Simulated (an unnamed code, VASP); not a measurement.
Two plane-wave programs on NbAl2F3

```
Al Nb F
1.0
    -2.19097    2.19097    4.63742
     2.19097   -2.19097    4.63742
     2.19097    2.19097   -4.63742
Al Nb F
2 1 3
Direct
  0.75000 0.25000 0.50000
  0.25000 0.75000 0.50000
  0.00000 0.00000 0.00000
  0.24629 0.24629 0.00000
  0.75371 0.75371 0.00000
  0.50000 0.50000 0.00000
```

Alike in both runs: functional PBE; k mesh 6 × 6 × 6; occupations gaussian, width 0.1 eV; no spin polarisation.

The unnamed code relaxed the structure, and its values are those at the end. VASP's run is a single point on that final structure, the one shown.

|  | VASP | unnamed code |
| --- | --- | --- |
| version | VASP 6.6.1 | unnamed code |
| potentials or method | VASP PAW PBE potentials, release 64 (Al, Nb_sv, F) | scalar-relativistic, plane waves, PAW |
| plane-wave cutoff (eV) | 520 | 420 |
| valence electrons in the cell | 40 | 40 |

```csv
,VASP,unnamed code,unnamed code less VASP
gap on the k mesh at the Fermi level (eV),none,none,-
pressure (GPa),-0.2,0.1,+0.23
```

A gap of «none» marks a metal or a gap that the smearing closes.

Run times:

- unnamed code: 112 s of wall time on 1 thread of an Arm Neoverse V1, started by `dft run input.yaml --threads 1 --pin off --max-ram 2560MiB --backend cpu --events-out ev --progress --plain --runs-dir out`.

Each run was timed once on a shared host, so it is rough. The unnamed code's time covers its whole relaxation, of 22 steps. The unnamed code was a development build.
